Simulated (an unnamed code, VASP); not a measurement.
One calculation of HClF2, two programs

```
H Cl F
1.0
     3.62859    0.00000    0.00000
    -1.81430    3.14245    0.00000
     0.00000    0.00000    6.21430
H Cl F
1 1 2
Direct
  0.00000 0.00000 0.50000
  0.00000 0.00000 0.00000
  0.00000 0.00000 0.27624
  0.00000 0.00000 0.72376
```

Alike in both runs: task relaxation of cell and atoms; functional PBE; dispersion D3(BJ); k mesh 6 × 6 × 4; occupations gaussian, width 0.1 eV; no spin polarisation.

|  | VASP | unnamed code |
| --- | --- | --- |
| version | VASP 6.6.1 | unnamed code |
| potentials or method | VASP PAW PBE potentials, release 64 (H, Cl, F) | scalar-relativistic, plane waves, PAW |
| plane-wave cutoff (eV) | 600 | 420 |
| valence electrons in the cell | 22 | 22 |

The unnamed code gave:

- gap on the k mesh at the Fermi level, each at its own relaxed structure (eV): 1.07
- relaxed volume (Å³/atom): 17.88
- relaxed length of the cell vector where the two differ most in proportion (Å): 3.693

Problem. Which values does VASP return?

Solution. gap on the k mesh at the Fermi level, each at its own relaxed structure (eV): 1.05; relaxed volume (Å³/atom): 17.35; relaxed length of the cell vector where the two differ most in proportion (Å): 3.642.

Cost of the runs:

- unnamed code: 9.4 s of wall time on 1 thread of an Arm Neoverse V2, started by `dft run input.yaml --threads 1 --pin off --max-ram 2560MiB --backend cpu --events-out ev --progress --plain --runs-dir out`.

Each run was timed once on a host shared with other jobs, which can slow it. The unnamed code's time covers its whole relaxation, of 7 steps. The unnamed code was a development build.
